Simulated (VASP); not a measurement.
A run of VASP 6.6.1 is set up as follows.

Contents of INCAR:

```
SYSTEM = Sb
  ALGO = Normal
  EDIFF = 1E-8
  ENCUT = 400
  GGA_COMPAT = .FALSE.
  ISIF = 2
  ISMEAR = -1
  LASPH = .TRUE.
  LCHARG = .FALSE.
  LEFG = .TRUE.
  LREAL = .FALSE.
  LWAVE = .FALSE.
  NBANDS = 12
  NELM = 120
  PREC = Accurate
  SIGMA = 0.03
```

File KPOINTS:

```
k-points
0
G
  12 12 7
  0 0 0
```

File POSCAR:

```
Sb
1.0
    3.3690001795      0.0000000000      0.0000000000
   -1.6845000898      2.9176397408      0.0000000000
    0.0000000000      0.0000000000      5.2234000000
Sb
2
Direct
    0.3333333333      0.6666666667      0.2500000000
    0.6666666667      0.3333333333      0.7500000000
```

Potentials or basis: VASP PAW LDA potentials, release 64 (Sb).

Run with:

```sh
$ cat potpaw_LDA.64/Sb/POTCAR > POTCAR
$ mpirun -np 1 vasp_std > vasp.out
```

Problem. What does it give for the band gap on the k mesh?

Solution. Zero (bands 5 and 6 overlap by 6.83 eV).

Problem. Predict the pressure.

Solution. 0.2 GPa.

Stress tensor (GPa, compression positive):
```
 0.28  0.00  0.00
 0.00  0.28  0.00
 0.00  0.00 -0.08
```

Caveat: the cell differs from its parent crystal (zz strain of -2 %); without QUAD_EFG the Cq values of the log hold for a quadrupole moment of 1 mb, not for the nuclei; spin-orbit coupling is left out, which moves the levels of the heavy elements.

Time and hardware: the VASP run behind this (2 atoms in its input) took 17 s on one MPI rank of Intel Xeon 8481C. The host was shared with other jobs.
